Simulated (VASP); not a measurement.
# Ta (Im-3m) in VASP: further runs

The runs below take Ta through relaxation of volume and atoms at fixed shape, single point, with PBE.

Everything below comes from runs of VASP 6.6.1. Logs are shortened: lines on timing, memory, paths and dates and some standing lists are left out, and cuts for length are marked.

### Step 1. The cell of the first run

Symmetry: Im-3m, No. 229, cubic system. The conventional cell has a = 3.300 Å, b = 3.300 Å, c = 3.300 Å, α = 90.00°, β = 90.00°, γ = 90.00°. Ta (site symmetry m-3m) has 14 Ta at 2.86 to 3.30 Å within 3.8 Å.

### Step 2. Relaxation of volume and atoms at fixed shape, PBE

INCAR reads:

```
SYSTEM = Ta
  PREC = Accurate
  ENCUT = 600
  EDIFF = 1E-6
  ISMEAR = -1
  SIGMA = 0.1
  LREAL = .FALSE.
  LASPH = .TRUE.
  NELM = 80
  ALGO = Normal
  ISIF = 8
  LWAVE = .FALSE.
  LCHARG = .FALSE.
  GGA = PE
  IBRION = 2
  NSW = 80
  EDIFFG = -0.02
```

KPOINTS reads:

```
regular mesh
0
G
  12 12 12
  0 0 0
```

POSCAR reads:

```
Ta
1.0
    3.3000000000      0.0000000000      0.0000000000
    0.0000000000      3.3000000000      0.0000000000
    0.0000000000      0.0000000000      3.3000000000
Ta
2
Direct
    0.0000000000      0.0000000000      0.0000000000
    0.5000000000      0.5000000000      0.5000000000
```

Potentials or basis: VASP PAW PBE potentials, release 64 (Ta_pv).

Launch:

```console
> cat potpaw_PBE.64/Ta_pv/POTCAR > POTCAR
> mpirun -np 1 vasp_std > vasp.out
```

OUTCAR:

```text
SYSTEM = Ta
   PREC = Accurate
   ENCUT = 600
   EDIFF = 1E-6
   ISMEAR = -1
   LREAL = .FALSE.
   LASPH = .TRUE.
   NELM = 80
   ISIF = 8
   GGA = PE
   IBRION = 2
   NSW = 80
   EDIFFG = -0.02

 ion  position               nearest neighbor table
   1  0.000  0.000  0.000-   2 2.86   2 2.86   2 2.86   2 2.86   2 2.86   2 2.86   2 2.86   2 2.86

   2  0.500  0.500  0.500-   1 2.86   1 2.86   1 2.86   1 2.86   1 2.86   1 2.86   1 2.86   1 2.86

  LATTYP: Found a simple cubic cell.
 ALAT       =     3.3000000000

  Lattice vectors:

 A1 = (   3.3000000000,   0.0000000000,   0.0000000000)
 A2 = (   0.0000000000,   3.3000000000,   0.0000000000)
 A3 = (   0.0000000000,   0.0000000000,   3.3000000000)

Analysis of symmetry for initial positions (statically):
=====================================================================
 Subroutine PRICEL returns following result:

  LATTYP: Found a body centered cubic cell.
 ALAT       =     3.3000000000

  Lattice vectors:

 A1 = (   1.6500000000,   1.6500000000,  -1.6500000000)
 A2 = (  -1.6500000000,   1.6500000000,   1.6500000000)
 A3 = (   1.6500000000,  -1.6500000000,   1.6500000000)

   2 primitive cells build up your supercell.

 Routine SETGRP: Setting up the symmetry group for a
 simple cubic supercell.

 Subroutine GETGRP returns: Found 48 space group operations
 (whereof 48 operations were pure point group operations)
 out of a pool of 48 trial point group operations.

The static configuration has the point symmetry O_h .

Analysis of symmetry for dynamics (positions and initial velocities):
=====================================================================
 Subroutine PRICEL returns following result:

  LATTYP: Found a body centered cubic cell.
 ALAT       =     3.3000000000

  Lattice vectors:

 A1 = (   1.6500000000,   1.6500000000,  -1.6500000000)
 A2 = (  -1.6500000000,   1.6500000000,   1.6500000000)
 A3 = (   1.6500000000,  -1.6500000000,   1.6500000000)

   2 primitive cells build up your supercell.

 Routine SETGRP: Setting up the symmetry group for a
 simple cubic supercell.

 Subroutine GETGRP returns: Found 48 space group operations
 (whereof 48 operations were pure point group operations)
[... 116 lines left out ...]
   EFERMI_NEDOS =   21; number of points for ismear=-14 and -15
   IALGO  =     38    algorithm
   IMIX   =      4    mixing-type and parameters
     AMIX     =   0.40;   BMIX     =  1.00
     AMIX_MAG =   1.60;   BMIX_MAG =  1.00
  volume/ion in A,a.u.               =      17.97       121.26
  Fermi-wavevector in a.u.,A,eV,Ry     =   1.390065  2.626842 26.290276  1.932281
  Thomas-Fermi vector in A             =   2.514036
   LORBIT       =      0    0 simple, 1 ext, 2 COOP (PROOUT), +10 PAW based schemes
   GGA     = PE    functional components
   LHFCALC =     F    Hartree Fock is set to
   AEXX    =    0.0000 exact exchange contribution
   IVDW    =     0    specifies the selected vdW correction
   LEPSILON=     F    determine dielectric tensor
   LRPA    =     F    only Hartree local field effects (RPA)
 conjugate gradient relaxation of ions
 non-spin polarized calculation
  energy-cutoff  :      600.00
  volume of cell :       35.94
 maximum number of plane-waves:      1222
 NGX is ok and might be reduce to    28

--------------------------------------- Ionic step        1  -------------------------------------------

 number of electron      22.0000000 magnetization

 Free energy of the ion-electron system (eV)
  ---------------------------------------------------
  ext. energy  EPLUGINS =         0.00000000
  ---------------------------------------------------
  free energy    TOTEN  =       -23.66029125 eV

  energy without entropy =      -23.57289648  energy(sigma->0) =      -23.61659386

------------------------ aborting loop because EDIFF is reached ----------------------------------------

  FORCE on cell =-STRESS in cart. coord.  units (eV):
  Direction    XX          YY          ZZ          XY          YZ          ZX
  --------------------------------------------------------------------------------------
  -------------------------------------------------------------------------------------
  Total        0.8547704      0.8547704      0.8547704     -0.0000000      0.0000000      0.0000000
  in kB       38.1081812     38.1081812     38.1081812     -0.0000000      0.0000000      0.0000000
  external PRESSURE =      38.1081812 kB  Pullay stress =       0.0000000 kB
[... 59 lines left out ...]
--------------------------------------- Ionic step        3  -------------------------------------------

 number of electron      21.9999997 magnetization

 Free energy of the ion-electron system (eV)
  ---------------------------------------------------
  ext. energy  EPLUGINS =         0.00000000
  ---------------------------------------------------
  free energy    TOTEN  =       -23.66828972 eV

  energy without entropy =      -23.57847602  energy(sigma->0) =      -23.62338287

 E-fermi :   5.3625     XC(G=0): -12.5322

 val. band max:        5.3581640267   @ k =   0.2500   0.1667   0.1667
 cond. band min:       5.4044535829   @ k =   0.4167   0.0000   0.0000
 fundamental gap:      0.0462895562
 Fermi energy:         5.3625224256

 k-point     1 :       0.0000    0.0000    0.0000
  band No.  band energies     occupation
      1     -28.5609      2.00000
      2     -28.5609      2.00000
      3     -28.5609      2.00000
      4     -27.7848      2.00000
      5     -27.7848      2.00000
      6     -27.7848      2.00000
      7      -2.5004      2.00000
      8       1.6478      2.00000
      9       1.6478      2.00000
     10       6.0863      0.00144
     11       6.0863      0.00144
     12       6.0863      0.00144
     13       9.3002      0.00000
     14       9.3002      0.00000
[... 401 lines left out ...]
      2     -28.7390      2.00000
      3     -28.2021      2.00000
      4     -28.1011      2.00000
      5     -27.9106      2.00000
      6     -27.8046      2.00000
      7       0.9840      2.00000
      8       1.6281      2.00000
      9       4.1956      1.99998
     10       4.5606      1.99934
     11       5.3415      1.10454
     12       5.5906      0.18546
     13       7.9627      0.00000
     14       8.9888      0.00000
     15      10.0398      0.00000

 [... further k-points ...]

------------------------ aborting loop because EDIFF is reached ----------------------------------------

  FORCE on cell =-STRESS in cart. coord.  units (eV):
  Direction    XX          YY          ZZ          XY          YZ          ZX
  --------------------------------------------------------------------------------------
  -------------------------------------------------------------------------------------
  Total       -0.0096267     -0.0096267     -0.0096267      0.0000000      0.0000000      0.0000000
  in kB       -0.4210393     -0.4210393     -0.4210393      0.0000000      0.0000000      0.0000000
  external PRESSURE =      -0.4210393 kB  Pullay stress =       0.0000000 kB
[... 17 lines left out ...]
  FREE ENERGIE OF THE ION-ELECTRON SYSTEM (eV)
  ---------------------------------------------------
  free  energy   TOTEN  =       -23.6682897174 eV

  energy  without entropy=      -23.5784760201  energy(sigma->0) =      -23.62338287

 reached required accuracy - stopping structural energy minimisation
```

OSZICAR:

```text
N       E                     dE             d eps       ncg     rms          rms(c)
DAV:   1     0.173002759870E+03    0.17300E+03   -0.13902E+04  2520   0.167E+03
DAV:   2    -0.207361485422E+02   -0.19374E+03   -0.19182E+03  3108   0.419E+02
DAV:   3    -0.245450789156E+02   -0.38089E+01   -0.37138E+01  3332   0.551E+01
[... 23 lines left out ...]
DAV:   3    -0.236674070104E+02    0.42358E-01   -0.16089E-01  2870   0.405E+00    0.613E-01
DAV:   4    -0.236695902372E+02   -0.21832E-02   -0.83073E-03  2604   0.845E-01    0.525E-01
DAV:   5    -0.236682849647E+02    0.13053E-02   -0.55184E-03  2653   0.755E-01    0.787E-02
DAV:   6    -0.236682895798E+02   -0.46151E-05   -0.74291E-05  3101   0.870E-02    0.489E-02
DAV:   7    -0.236682896623E+02   -0.82511E-07   -0.14900E-05  2863   0.363E-02    0.365E-03
DAV:   8    -0.236682897174E+02   -0.55098E-07   -0.15805E-07  1638   0.411E-03
   3 F= -.23668290E+02 E0= -.23623383E+02  d E =-.799847E-02
```

CONTCAR:

```text
Ta
   1.00000000000000
     3.3211538094279049    0.0000000000000000    0.0000000000000000
     0.0000000000000000    3.3211538094279049    0.0000000000000000
     0.0000000000000000    0.0000000000000000    3.3211538094279049
  Ta
     2
Direct
     0.0000000000000000    0.0000000000000000    0.0000000000000000
     0.5000000000000000    0.5000000000000000    0.5000000000000000

  0.00000000E+00  0.00000000E+00  0.00000000E+00
  0.00000000E+00  0.00000000E+00  0.00000000E+00
```

It took 63 s on 1 thread of Intel Xeon 8481C, shared host; peak memory 0.2 GiB.

Results:

```yaml
Free_energy: -23.6683 eV
Relaxed_volume: 18.32 Å³/atom
Relaxed_cell: a = 3.321 Å, b = 3.321 Å, c = 3.321 Å, α = 90.00°, β = 90.00°, γ = 90.00°
Space_group_after_relaxing_to_0.1_Å: Im-3m (No. 229)
Energy_gained_by_relaxing: 4.0 meV/atom
Ionic_steps: 3
Pressure_after_relaxing: 0.0 GPa
Band_gap_on_the_k_mesh: zero (bands 11 and 12 overlap by 2.73 eV)
```

The path:
| step | energy change (eV) | largest force (eV/Å) | pressure (GPa) | volume (Å³) |
| --- | --- | --- | --- | --- |
| 1 | 0.0000 | 0.0000 | 3.81 | 35.94 |
| 2 | 0.0308 | 0.0000 | -7.59 | 38.21 |
| 3 | -0.0080 | 0.0000 | -0.04 | 36.63 |

Final structure:
```yaml
crystal:
  lattice:
    - [3.32115, 0.00000, 0.00000]
    - [0.00000, 3.32115, 0.00000]
    - [0.00000, 0.00000, 3.32115]
  atoms:
    - { symbol: Ta, position: [0.00000, 0.00000, 0.00000] }
    - { symbol: Ta, position: [0.50000, 0.50000, 0.50000] }
```

Caveat: spin-orbit coupling is left out, which moves the levels of the heavy elements.

### Step 3. Single point, PBE

This run uses another cell than the first one, of 18.30 Å³/atom.

INCAR reads:

```
SYSTEM = Ta
ALGO = Normal
EDIFF = 1E-7
ENCUT = 520
GGA = PE
ISIF = 2
ISMEAR = -1
LASPH = .True.
LCHARG = .True.
LELF = .True.
LREAL = .False.
LVHAR = .True.
LWAVE = .False.
NBANDS = 18
NELM = 60
PREC = Accurate
SIGMA = 0.1
```

KPOINTS reads:

```
k-points
0
Gamma
  12 12 12
  0 0 0
```

POSCAR reads:

```
Ta
1.0
    3.3202020697      0.0000000000      0.0000000000
    0.0000000000      3.3202020697      0.0000000000
    0.0000000000      0.0000000000      3.3202020697
Ta
2
Direct
    0.0000000000      0.0000000000      0.0000000000
    0.5000000000      0.5000000000      0.5000000000
```

Potentials or basis: VASP PAW PBE potentials, release 64 (Ta_pv).

Launch:

```console
> cat potpaw_PBE.64/Ta_pv/POTCAR > POTCAR
> mpirun -np 1 vasp_std > vasp.out
```

It took 50 s on 1 thread of Intel Xeon (Emerald Rapids), shared host; peak memory 0.18 GiB.

The run converged. Its results:

* Free energy: -23.6679 eV
* Pressure: 0.1 GPa
* Band gap on the k mesh: zero (bands 11 and 12 overlap by 2.73 eV)

Levels at points of the mesh, in eV from the Fermi level:
```
           k point  band 7  band 8  band 9  band 10  band 11  band 12  band 13  band 14  band 15  band 16
(0.00, 0.00, 0.00)   -7.87   -3.72   -3.72     0.72     0.72     0.72     3.94     3.94     6.70     6.70
(0.50, 0.00, 0.00)   -3.72   -3.72   -0.90    -0.90     1.23     1.23     1.23     1.23     3.14     3.14
(0.50, 0.50, 0.00)   -4.32   -4.32   -1.51    -1.51     1.50     1.50     3.81     3.81     4.82     4.82
(0.50, 0.50, 0.50)   -1.23   -1.23   -1.23    -1.23    -1.23    -1.23     4.99     4.99     4.99     4.99
```

Caveat: spin-orbit coupling is left out, which moves the levels of the heavy elements.

### Step 4. Single point, PBE

This run uses another cell than the first one, of 18.30 Å³/atom.

INCAR is that of step 3.

KPOINTS is that of step 3.

POSCAR is that of step 3.

Launch:

```console
> cat potpaw_PBE.64/Ta_pv/POTCAR > POTCAR
> mpirun -np 1 vasp_std > vasp.out
```

Wall time 57 s (1 thread of Oxide Virtual Turin-like, shared host); peak memory 0.15 GiB.

It converged, with:

```yaml
Free_energy: -23.6679 eV
Pressure: 0.1 GPa
Band_gap_on_the_k_mesh: zero (bands 11 and 12 overlap by 2.73 eV)
```

Levels at points of the mesh, in eV from the Fermi level:
```csv
k point,band 7,band 8,band 9,band 10,band 11,band 12,band 13,band 14,band 15,band 16
"(0.00, 0.00, 0.00)",-7.87,-3.72,-3.72,0.72,0.72,0.72,3.94,3.94,6.70,6.70
"(0.50, 0.00, 0.00)",-3.72,-3.72,-0.90,-0.90,1.23,1.23,1.23,1.23,3.14,3.14
"(0.50, 0.50, 0.00)",-4.32,-4.32,-1.51,-1.51,1.50,1.50,3.81,3.81,4.82,4.82
"(0.50, 0.50, 0.50)",-1.23,-1.23,-1.23,-1.23,-1.23,-1.23,4.99,4.99,4.99,4.99
```

Caveat: spin-orbit coupling is left out, which moves the levels of the heavy elements.

### Step 5. Relaxation of volume and atoms at fixed shape, PBE

INCAR reads:

```
SYSTEM = Ta
  PREC = Accurate
  ENCUT = 600
  EDIFF = 1E-6
  ISMEAR = -1
  SIGMA = 0.1
  LREAL = .FALSE.
  LASPH = .TRUE.
  NELM = 80
  ALGO = Normal
  ISIF = 8
  LWAVE = .FALSE.
  LCHARG = .FALSE.
  GGA = PE
  IBRION = 2
  NSW = 80
  EDIFFG = -0.02
```

KPOINTS reads:

```
regular mesh
0
G
  12 12 12
  0 0 0
```

POSCAR reads:

```
Ta
1.0
    3.3000000000      0.0000000000      0.0000000000
    0.0000000000      3.3000000000      0.0000000000
    0.0000000000      0.0000000000      3.3000000000
Ta
2
Direct
    0.0000000000      0.0000000000      0.0000000000
    0.5000000000      0.5000000000      0.5000000000
```

Launch:

```console
> cat potpaw_PBE.64/Ta_pv/POTCAR > POTCAR
> mpirun -np 1 vasp_std > vasp.out
```

Run time: 94 s. Hardware: 1 thread of Oxide Virtual Turin-like, shared host; peak memory 0.16 GiB.

It converged, with:

```
Free energy                           : -23.6683 eV
Relaxed volume                        : 18.32 Å³/atom
Relaxed cell                          : a = 3.321 Å, b = 3.321 Å, c = 3.321 Å, α = 90.00°, β = 90.00°, γ = 90.00°
Space group after relaxing (to 0.1 Å) : Im-3m (No. 229)
Energy gained by relaxing             : 4.0 meV/atom
Ionic steps                           : 3
Pressure after relaxing               : 0.0 GPa
Band gap on the k mesh                : zero (bands 11 and 12 overlap by 2.73 eV)
```

The path:
```
step  energy change (eV)  largest force (eV/Å)  pressure (GPa)  volume (Å³)
   1              0.0000                0.0000            3.81        35.94
   2              0.0308                0.0000           -7.59        38.21
   3             -0.0080                0.0000           -0.04        36.63
```

Final structure:
```xyz
2
Lattice="3.3212 0.0000 0.0000 0.0000 3.3212 0.0000 0.0000 0.0000 3.3212" Properties=species:S:1:pos:R:3 pbc="T T T"
Ta    0.0000    0.0000    0.0000
Ta    1.6606    1.6606    1.6606
```

Levels at points of the mesh, in eV from the Fermi level:
```csv
k point,band 7,band 8,band 9,band 10,band 11,band 12,band 13,band 14,band 15
"(0.00, 0.00, 0.00)",-7.86,-3.71,-3.71,0.72,0.72,0.72,3.94,3.94,6.69
"(0.50, 0.00, 0.00)",-3.72,-3.72,-0.90,-0.90,1.23,1.23,1.23,1.23,3.14
"(0.50, 0.50, 0.00)",-4.31,-4.31,-1.50,-1.50,1.50,1.50,3.81,3.81,4.82
"(0.50, 0.50, 0.50)",-1.23,-1.23,-1.23,-1.23,-1.23,-1.23,4.98,4.98,4.98
```

Caveat: spin-orbit coupling is left out, which moves the levels of the heavy elements.

The gap in the log of VASP goes by the Fermi energy; the results here count the filled bands.